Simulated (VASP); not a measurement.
Input of a VASP 6.6.1 run:

File INCAR:

```
  ALGO = Normal
  EDIFF = 1E-6
  ENCUT = 500
  GGA = PE
  GGA_COMPAT = F
  ISIF = 2
  ISMEAR = 0
  LASPH = T
  LCHARG = T
  LELF = T
  LREAL = F
  LVHAR = T
  LWAVE = F
  NBANDS = 26
  NELM = 120
  PREC = Accurate
  SIGMA = 0.1
```

KPOINTS

```
k-points
0
Gamma
  4 4 4
```

POSCAR

```
AlB3P4
1.0
    4.8176712053      0.0000000000      0.0000000000
    0.0000000000      4.8176712053      0.0000000000
    0.0000000000      0.0000000000      4.8176712053
Al B P
1 3 4
Direct
    0.0000000000      0.0000000000      0.0000000000
    0.0000000000      0.5000000000      0.5000000000
    0.5000000000      0.5000000000      0.0000000000
    0.5000000000      0.0000000000      0.5000000000
    0.2687133186      0.7312866814      0.7312866814
    0.7312866814      0.7312866814      0.2687133186
    0.7312866814      0.2687133186      0.7312866814
    0.2687133186      0.2687133186      0.2687133186
```

Potentials or basis: VASP PAW PBE potentials, release 64 (Al, B, P).

The run is started by

```sh
$ cat potpaw_PBE.64/Al/POTCAR potpaw_PBE.64/B/POTCAR potpaw_PBE.64/P/POTCAR > POTCAR
$ mpirun -np 1 vasp_std > vasp.out
```

(1) Estimate the band gap on the k mesh.

(2) What does it give for the pressure?

(3) Estimate the largest force.

Answers

(1) 0.93 eV.

(2) -0.4 GPa.

(3) 0.081 eV/Å.

Time and hardware: the PBE single point behind this (8 atoms in its input) took 55 s of wall time on one MPI rank of AMD EPYC 7571. The host was shared with other jobs.
